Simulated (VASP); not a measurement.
The system is BeHg.

```
CELL_PARAMETERS angstrom
1.71716 0.99140 3.29275
-1.71716 0.99140 3.29275
0.00000 -1.98280 3.29275
ATOMIC_POSITIONS crystal
Be 0.00000 0.00000 0.00000
Hg 0.50000 0.50000 0.50000
```

```yaml
Program: VASP 6.6.1
Task: relaxation of cell and atoms
Functional: PBE
Potentials_or_basis: VASP PAW PBE potentials, release 64 (Be, Hg)
Cutoff: 600 eV
k_mesh: 18 × 18 × 18
Occupations: gaussian, width 0.1 eV
Spin: no spin polarisation
```

At the start: pressure 0.2 GPa; volume 16.82 Å³/atom.

**Question.** How do energy, volume and symmetry change on relaxing?

**Answer.** Over 19 steps the energy falls by 20.8 meV/atom and the volume is 16.39 Å³/atom (-2.5 %); space group R-3m (No. 166, to 0.1 Å) before and after.

Step by step:
| step | energy change (eV) | largest force (eV/Å) | pressure (GPa) | volume (Å³) |
| --- | --- | --- | --- | --- |
| 1 | 0.0000 | 0.0000 | 0.18 | 33.63 |
| 2 | -0.0026 | 0.0000 | -0.06 | 33.72 |
| 3 | -0.0085 | 0.0000 | -0.84 | 33.98 |
| 4 | -0.0153 | 0.0000 | -2.23 | 34.45 |
| 5 | -0.0165 | 0.0000 | -2.22 | 34.41 |
| 6 | -0.0198 | 0.0000 | -2.13 | 34.30 |
| 7 | -0.0264 | 0.0000 | -1.90 | 34.06 |
| 8 | -0.0361 | 0.0000 | -1.37 | 33.55 |
| 9 | -0.0327 | 0.0000 | 0.39 | 32.41 |
| 10 | -0.0402 | 0.0000 | -0.97 | 33.22 |
| 11 | -0.0406 | 0.0000 | -0.69 | 33.03 |
| 12 | -0.0406 | 0.0000 | -0.82 | 33.11 |
| 13 | -0.0407 | 0.0000 | -0.78 | 33.08 |
| 14 | -0.0413 | 0.0000 | -0.48 | 32.96 |
| 15 | -0.0415 | 0.0000 | -0.16 | 32.85 |
| 16 | -0.0415 | 0.0000 | -0.18 | 32.86 |
| 17 | -0.0415 | 0.0000 | -0.21 | 32.87 |
| 18 | -0.0415 | 0.0000 | -0.15 | 32.84 |
| 19 | -0.0416 | 0.0000 | -0.06 | 32.79 |

Final structure:
```
Be Hg
1.0
     1.58359    0.91429    3.77451
    -1.58359    0.91429    3.77451
     0.00000   -1.82858    3.77451
Be Hg
1 1
Direct
  0.00000 0.00000 0.00000
  0.50000 0.50000 0.50000
```

Timing: the PBE cell relaxation behind this (2 atoms in its input) took 29 min of wall time on one MPI rank of Intel Xeon Platinum 8259CL (Skylake/Cascade Lake). The command was `mpirun -np 1 vasp_std > vasp.out`. The host was shared with other jobs.
